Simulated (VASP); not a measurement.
Wanted: the native input for a VASP 6.6.1 run.

* Task: relaxation of cell and atoms
* Functional: PBE
* Potentials or basis: VASP PAW PBE potentials, release 64 (Ni, O)
* Cutoff: 600 eV
* k mesh: 4 × 4 × 4
* Occupations: gaussian, width 0.1 eV
* Spin: no spin polarisation
* Dipole correction: no
* Further INCAR settings: ALGO = Normal; EDIFF = 1e-06; IBRION = 2; EDIFFG = -0.04; NSW = 90; ISIF = 3

The structure of Ni2O lies in POSCAR:

```
Ni2O
1.0
    0.0000000000      3.3134232471      3.3134232471
    3.3134232471      0.0000000000      3.3134232471
    3.3134232471      3.3134232471      0.0000000000
Ni O
4 2
Direct
    0.6250000000      0.6250000000      0.6250000000
    0.1250000000      0.6250000000      0.6250000000
    0.6250000000      0.6250000000      0.1250000000
    0.6250000000      0.1250000000      0.6250000000
    0.5000000000      0.5000000000      0.5000000000
    0.7500000000      0.7500000000      0.7500000000
```

These files were run (other wordings do the same):

INCAR

```
  ALGO = Normal
  EDIFF = 1E-6
  EDIFFG = -0.04
  ENCUT = 600
  GGA = PE
  IBRION = 2
  ISIF = 3
  ISMEAR = 0
  LASPH = T
  LCHARG = F
  LREAL = F
  LWAVE = F
  NELM = 100
  NSW = 90
  PREC = Accurate
  SIGMA = 0.1
```

KPOINTS

```
k-points
0
Gamma
  4 4 4
```

Potentials or basis: VASP PAW PBE potentials, release 64 (Ni, O).

Launch:

```bash
$ cat potpaw_PBE.64/Ni/POTCAR potpaw_PBE.64/O/POTCAR > POTCAR
$ mpirun -np 1 vasp_std > vasp.out
```

Results of the run:

```yaml
Relaxed_volume: 22.57 Å³/atom
Relaxed_cell: a = 5.765 Å, b = 5.765 Å, c = 5.765 Å, α = 60.00°, β = 60.00°, γ = 60.00°
Space_group_after_relaxing_to_0.1_Å: Fd-3m (No. 227)
Pressure_after_relaxing: -0.2 GPa
Band_gap_on_the_k_mesh: zero (bands 26 and 27 overlap by 0.99 eV)
```

Caveat: the k points lie up to 0.33 Å⁻¹ apart in the final cell, too coarse for converged energies and pressures of a metal; the volume moved by over 15 % at a fixed basis, so the end points are rough; the run has no spin polarisation.

Wall time 2.1 min on 1 thread of AMD EPYC 9R45 96-Core Processor (Zen 5), with other jobs on the host, peak memory 0.21 GiB.
